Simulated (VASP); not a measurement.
# CoO (R-3m) in VASP: a series of runs

The runs below take CoO through single point, with PBE+U.

Program: VASP 6.6.1. These are calculated values, not measurements. Logs are shortened: lines on timing, memory, paths and dates and some standing lists are left out, and cuts for length are marked.

**1. The cell of the first run**

The structure is trigonal, space group R-3m (No. 166). The conventional cell has a = 3.051 Å, b = 3.051 Å, c = 7.416 Å, α = 90.00°, β = 90.00°, γ = 120.00°. Co (site symmetry -3m) has 6 O at 2.15 Å within 2.8 Å. Within 2.8 Å of O (site symmetry -3m) lie 6 Co at 2.15 Å.

**2. Single point, PBE+U**

INCAR

```
SYSTEM = CoO
ALGO     = Normal         ! electronic algorithm
EDIFF    = 1E-7           ! SCF threshold, eV
ENCUT    = 520            ! plane-wave cutoff, eV
GGA      = PE             ! functional
ISIF     = 2              ! what is computed and relaxed
ISMEAR   = 0              ! smearing method
LASPH    = .True.         ! aspherical terms in the spheres
LCHARG   = .True.         ! write CHGCAR
LDAU     = .True.         ! DFT+U
LDAUJ    = 0 0          
LDAUL    = 2 -1           ! shell
LDAUPRINT= 1            
LDAUTYPE = 2            
LDAUU    = 3.32 0         ! U, eV
LELF     = .True.         ! ELF
LMAXMIX  = 4              ! l up to which the mixer works
LREAL    = .False.        ! projectors in reciprocal space
LVHAR    = .True.       
LWAVE    = .False.        ! write WAVECAR
NBANDS   = 14             ! bands
NELM     = 150            ! most SCF steps
PREC     = Accurate       ! precision mode
SIGMA    = 0.02           ! smearing width, eV
```

KPOINTS

```
k-points
0
Gamma
  12 12 12
  0 0 0
```

POSCAR

```
CoO
1.0
    1.5252806262      0.8806211801      2.4720348897
   -1.5252806262      0.8806211801      2.4720348897
    0.0000000000     -1.7612423603      2.4720348897
Co O
1 1
Direct
    0.0000000000      0.0000000000      0.0000000000
    0.5000000000      0.5000000000      0.5000000000
```

Potentials or basis: VASP PAW PBE potentials, release 64 (Co, O).

Run with:

```
$ cat potpaw_PBE.64/Co/POTCAR potpaw_PBE.64/O/POTCAR > POTCAR
$ mpirun -np 1 vasp_std > vasp.out
```

OUTCAR:

```text
SYSTEM = CoO
   EDIFF = 1E-7
   ENCUT = 520
   GGA = PE
   ISIF = 2
   ISMEAR = 0
   LASPH = .True.
   LREAL = .False.
   NELM = 150
   PREC = Accurate

 ion  position               nearest neighbor table
   1  0.000  0.000  0.000-   2 2.15   2 2.15   2 2.15   2 2.15   2 2.15   2 2.15
   2  0.500  0.500  0.500-   1 2.15   1 2.15   1 2.15   1 2.15   1 2.15   1 2.15

  LATTYP: Found a trigonal (rhomboedric) cell.
 ALAT       =     3.0352810656
 COS(alpha) =     0.4949531368

  Lattice vectors:

 A1 = (   1.5252806262,   0.8806211801,   2.4720348897)
 A2 = (  -1.5252806262,   0.8806211801,   2.4720348897)
 A3 = (   0.0000000000,  -1.7612423603,   2.4720348897)

Analysis of symmetry for initial positions (statically):
=====================================================================
 Subroutine PRICEL returns:
 Original cell was already a primitive cell.

 Routine SETGRP: Setting up the symmetry group for a
 trigonal (rhombohedral) supercell.

 Subroutine GETGRP returns: Found 12 space group operations
 (whereof 12 operations were pure point group operations)
 out of a pool of 12 trial point group operations.

The static configuration has the point symmetry D_3d.

Analysis of symmetry for dynamics (positions and initial velocities):
=====================================================================
 Subroutine PRICEL returns:
 Original cell was already a primitive cell.

 Routine SETGRP: Setting up the symmetry group for a
 trigonal (rhombohedral) supercell.

 Subroutine GETGRP returns: Found 12 space group operations
 (whereof 12 operations were pure point group operations)
 out of a pool of 12 trial point group operations.

The dynamic configuration has the point symmetry D_3d.

 Subroutine INISYM returns: Found 12 space group operations
 (whereof 12 operations are pure point group operations),
 and found     1 'primitive' translations

----------------------------------------------------------------------------------------

                                     Primitive cell

  volume of cell :      19.9225

  direct lattice vectors                    reciprocal lattice vectors
     1.525280626  0.880621180  2.472034890     0.327808530  0.189260343  0.134841678
    -1.525280626  0.880621180  2.472034890    -0.327808530  0.189260343  0.134841678
     0.000000000 -1.761242360  2.472034890     0.000000000 -0.378520686  0.134841678

  length of vectors
     3.035281066  3.035281066  3.035281066     0.401821090  0.401821090  0.401821090

  position of ions in fractional coordinates (direct lattice)
     0.000000000  0.000000000  0.000000000
     0.500000000  0.500000000  0.500000000

  ion indices of the primitive-cell ions
   primitive index   ion index
                 1           1
                 2           2

----------------------------------------------------------------------------------------

 KPOINTS: k-points

Automatic generation of k-mesh.
 Grid dimensions read from file:
 generate k-points for:   12   12   12

 Generating k-lattice:

  Cartesian coordinates                     Fractional coordinates (reciprocal lattice)
     0.027317378  0.015771695  0.011236807     0.083333333 -0.000000000  0.000000000
    -0.027317378  0.015771695  0.011236807    -0.000000000  0.083333333  0.000000000
     0.000000000 -0.031543391  0.011236807     0.000000000  0.000000000  0.083333333

  Length of vectors
     0.033485091  0.033485091  0.033485091

  Shift w.r.t. Gamma in fractional coordinates (k-lattice)
     0.000000000  0.000000000  0.000000000

 Subroutine IBZKPT returns following result:
 ===========================================
[... 41 lines left out ...]
   ICHARG =      2    charge: 1-file 2-atom 10-const
   ISPIN  =      1    spin polarized calculation?
   LNONCOLLINEAR =      F non collinear calculations
   LSORBIT =      F    spin-orbit coupling
   LASPH  =      T    aspherical Exc in radial PAW
   ENCUT  =  520.0 eV  38.22 Ry    6.18 a.u.   5.64  5.64  5.64*2*pi/ulx,y,z
   NELM   =    150;   NELMIN=  2; NELMDL= -5     # of ELM steps
   EDIFF  = 0.1E-06   stopping-criterion for ELM
   LREAL  =      F    real-space projection
   EDIFFG = 0.1E-05   stopping-criterion for IOM
   NSW    =      0    number of steps for IOM
   IBRION =     -1    ionic relax: 0-MD 1-quasi-New 2-CG
   NFREE  =      0    steps in history (QN), initial steepest desc. (CG)
   ISIF   =      2    stress and relaxation
   ISYM   =      2    0-nonsym 1-usesym 2-fastsym
   POTIM  = 0.5000    time-step for ionic-motion
   TEBEG  =    0.0;   TEEND  =   0.0 temperature during run
   PSTRESS=    0.0 pullay stress
   NELECT =      15.0000    total number of electrons
   NUPDOWN=      -1.0000    fix difference up-down
   EMIN   =  10.00;   EMAX   =-10.00  energy-range for DOS
   EFERMI =   0.00;   METHOD = LEGACY
   ISMEAR =     0;   SIGMA  =   0.02  broadening in eV -4-tet -1-fermi 0-gaus
   EFERMI_NEDOS =   21; number of points for ismear=-14 and -15
   IALGO  =     38    algorithm
   IMIX   =      4    mixing-type and parameters
     AMIX     =   0.40;   BMIX     =  1.00
     AMIX_MAG =   1.60;   BMIX_MAG =  1.00
  volume/ion in A,a.u.               =       9.96        67.22
  Fermi-wavevector in a.u.,A,eV,Ry     =   1.489328  2.814422 30.179052  2.218098
  Thomas-Fermi vector in A             =   2.602250
   LORBIT       =      0    0 simple, 1 ext, 2 COOP (PROOUT), +10 PAW based schemes
 LDA+U is selected, type is set to LDAUTYPE =  2
   angular momentum for each species LDAUL =     2   -1
   U (eV)           for each species LDAUU =   3.3  0.0
   J (eV)           for each species LDAUJ =   0.0  0.0
   GGA     = PE    functional components
   LHFCALC =     F    Hartree Fock is set to
   AEXX    =    0.0000 exact exchange contribution
   IVDW    =     0    specifies the selected vdW correction
   LEPSILON=     F    determine dielectric tensor
   LRPA    =     F    only Hartree local field effects (RPA)
 non-spin polarized calculation
 Gauss-broadening in eV      SIGMA  =   0.02
  energy-cutoff  :      520.00
  volume of cell :       19.92
 maximum number of plane-waves:       547
   NGX = 11   NGY = 11   NGZ = 11

atom =   1  type =  1  l = 2

 onsite density matrix

spin component  1

  0.7705  0.0000  0.0000  0.2640  0.0000
  0.0000  0.5866 -0.0000 -0.0000  0.2640
  0.0000 -0.0000  0.9580 -0.0000  0.0000
  0.2640 -0.0000 -0.0000  0.5866 -0.0000
  0.0000  0.2640  0.0000 -0.0000  0.7705

spin component  2

  0.7705  0.0000  0.0000  0.2640  0.0000
  0.0000  0.5866 -0.0000 -0.0000  0.2640
  0.0000 -0.0000  0.9580 -0.0000  0.0000
  0.2640 -0.0000 -0.0000  0.5866 -0.0000
  0.0000  0.2640  0.0000 -0.0000  0.7705

 occupancies and eigenvectors

  o =  0.3990  v =  0.0000 -0.8151 -0.0000  0.0000  0.5793  0.0000  0.0000  0.0000  0.0000  0.0000      0.0000  0.0000  0.0000  0.0000  0.0000  0.0000  0.0000  0.0000  0.0000  0.0000
  o =  0.3990  v =  0.0000  0.0000  0.0000  0.0000  0.0000  0.0000 -0.8151 -0.0000  0.0000  0.5793      0.0000  0.0000  0.0000  0.0000  0.0000  0.0000  0.0000  0.0000  0.0000  0.0000
  o =  0.3990  v =  0.0000  0.0000  0.0000  0.0000  0.0000 -0.5793  0.0000  0.0000  0.8151  0.0000      0.0000  0.0000  0.0000  0.0000  0.0000  0.0000  0.0000  0.0000  0.0000  0.0000
  o =  0.3990  v = -0.5793  0.0000  0.0000  0.8151  0.0000  0.0000  0.0000  0.0000  0.0000  0.0000      0.0000  0.0000  0.0000  0.0000  0.0000  0.0000  0.0000  0.0000  0.0000  0.0000
  o =  0.9580  v =  0.0000  0.0000 -1.0000  0.0000  0.0000  0.0000  0.0000  0.0000  0.0000  0.0000      0.0000  0.0000  0.0000  0.0000  0.0000  0.0000  0.0000  0.0000  0.0000  0.0000
  o =  0.9580  v =  0.0000  0.0000  0.0000  0.0000  0.0000  0.0000  0.0000 -1.0000  0.0000  0.0000      0.0000  0.0000  0.0000  0.0000  0.0000  0.0000  0.0000  0.0000  0.0000  0.0000
  o =  0.9581  v = -0.8151  0.0000 -0.0000 -0.5793 -0.0000  0.0000  0.0000  0.0000  0.0000  0.0000      0.0000  0.0000  0.0000  0.0000  0.0000  0.0000  0.0000  0.0000  0.0000  0.0000
  o =  0.9581  v =  0.0000  0.0000  0.0000  0.0000  0.0000 -0.8151  0.0000 -0.0000 -0.5793 -0.0000      0.0000  0.0000  0.0000  0.0000  0.0000  0.0000  0.0000  0.0000  0.0000  0.0000
  o =  0.9581  v =  0.0000  0.0000  0.0000  0.0000  0.0000  0.0000  0.5793  0.0000 -0.0000  0.8151      0.0000  0.0000  0.0000  0.0000  0.0000  0.0000  0.0000  0.0000  0.0000  0.0000
  o =  0.9581  v =  0.0000  0.5793  0.0000 -0.0000  0.8151  0.0000  0.0000  0.0000  0.0000  0.0000      0.0000  0.0000  0.0000  0.0000  0.0000  0.0000  0.0000  0.0000  0.0000  0.0000

 number of electron      15.0000006 magnetization

 Free energy of the ion-electron system (eV)
  ---------------------------------------------------
  ext. energy  EPLUGINS =         0.00000000
  ---------------------------------------------------
  free energy    TOTEN  =       -10.37869469 eV

  energy without entropy =      -10.37794936  energy(sigma->0) =      -10.37832202

 E-fermi :   7.4814     XC(G=0): -12.2085

 val. band max:        7.4660562464   @ k =  -0.4167   0.3333   0.2500
 cond. band min:       7.4825126603   @ k =  -0.1667   0.1667   0.1667
 fundamental gap:      0.0164564139
 Fermi energy:         7.4814456594

 k-point     1 :       0.0000    0.0000    0.0000
  band No.  band energies     occupation
      1     -12.6587      2.00000
      2       4.2013      2.00000
      3       4.2013      2.00000
      4       4.2478      2.00000
      5       4.5433      2.00000
      6       4.5433      2.00000
      7       4.5748      2.00000
      8       6.6435      2.00000
      9       6.6435      2.00000
     10       8.5391      0.00000
     11      24.3259      0.00000
     12      24.8369      0.00000
     13      24.8369      0.00000
     14      25.0355      0.00000
[... 377 lines left out ...]
      1     -11.5205      2.00000
      2      -0.0329      2.00000
      3       1.9642      2.00000
      4       2.3669      2.00000
      5       5.3690      2.00000
      6       5.3820      2.00000
      7       5.7350      2.00000
      8       8.2029      0.00000
      9       8.8663      0.00000
     10      14.0281      0.00000
     11      16.4204      0.00000
     12      19.1692      0.00000
     13      21.6763      0.00000
     14      28.2187      0.00000

 [... further k-points ...]
[... 5 lines left out ...]
  --------------------------------------------------------------------------------------
  -------------------------------------------------------------------------------------
  Total       -2.9426293     -2.9426293     -2.7961642      0.0000000      0.0000000      0.0000000
  in kB     -236.6472222   -236.6472222   -224.8684532      0.0000000      0.0000000      0.0000000
  external PRESSURE =    -232.7209658 kB  Pullay stress =       0.0000000 kB

 VOLUME and BASIS-vectors are now :
 -----------------------------------------------------------------------------
  energy-cutoff  :      520.00
  volume of cell :       19.92
      direct lattice vectors                 reciprocal lattice vectors
     1.525280626  0.880621180  2.472034890     0.327808530  0.189260343  0.134841678
    -1.525280626  0.880621180  2.472034890    -0.327808530  0.189260343  0.134841678
     0.000000000 -1.761242360  2.472034890     0.000000000 -0.378520686  0.134841678

 POSITION                                       TOTAL-FORCE (eV/Angst)
 -----------------------------------------------------------------------------------
      0.00000      0.00000      0.00000        -0.000000      0.000000      0.000000
      0.00000     -0.00000      3.70805         0.000000     -0.000000     -0.000000
 -----------------------------------------------------------------------------------
    total drift:                               -0.000000      0.000000     -0.000000

  FREE ENERGIE OF THE ION-ELECTRON SYSTEM (eV)
  ---------------------------------------------------
  free  energy   TOTEN  =       -10.3786946889 eV

  energy  without entropy=      -10.3779493588  energy(sigma->0) =      -10.37832202
```

Run time: 1.9 min. Hardware: 1 thread of Intel Xeon 8259CL, shared host; peak memory 0.18 GiB.

What came out:

```yaml
Free_energy: -10.3787 eV
Pressure: -23.3 GPa
Band_gap_on_the_k_mesh: zero (an odd number of electrons rules out a gap without spin polarisation)
```

Eigenvalues of the final occupation matrices:
```tsv
site	spin	trace	eigenvalues
site 1 d	1	3.67	0.40 0.40 0.96 0.96 0.96
site 1 d	2	3.67	0.40 0.40 0.96 0.96 0.96
```

Caveat: the cell stands under tension; an odd number of electrons without spin polarisation forces a metal; a magnetic or distorted state may lie lower; the run has no spin polarisation; U without spin polarisation on a metal has little footing. Spin polarisation is off, so any magnetic state and its effect on volume and gap are missing.

[end of part 1 of 2]
